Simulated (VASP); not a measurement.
Si17H7F3, 27 atoms in the cell. The cell holds a slab with vacuum, 27 atoms: a = 7.679 Å, b = 7.679 Å, c = 20.129 Å, α = 90.00°, β = 90.00°, γ = 60.00°. 

- Program: VASP 6.6.1
- Task: single point
- Functional: LDA
- Potentials or basis: VASP PAW LDA potentials, release 64 (H, Si, F)
- Cutoff: 520 eV
- k mesh: 2 × 2 × 1
- Occupations: fermi-dirac, width 0.05 eV
- Spin: no spin polarisation
- Dipole correction: no
- Further INCAR settings: ALGO = Normal; EDIFF = 1e-06; NBANDS = 67; NELMDL = -8

Potentials or basis: VASP PAW LDA potentials, release 64 (H, Si, F).

Run with:

```bash
$ cat potpaw_LDA.64/H/POTCAR potpaw_LDA.64/Si/POTCAR potpaw_LDA.64/F/POTCAR > POTCAR
$ mpirun -np 1 vasp_std > vasp.out
```

Hardware: 1 thread of Intel(R) Xeon(R) Platinum 8259CL CPU @ 2.50GHz (Skylake/Cascade Lake), on a shared host.

Estimate the wall time of this run.

Run time: 22 min on 1 thread of Intel(R) Xeon(R) Platinum 8259CL CPU @ 2.50GHz (Skylake/Cascade Lake), with other jobs on the host, peak memory 0.79 GiB. Counts: scf iterations 31, k points 4.
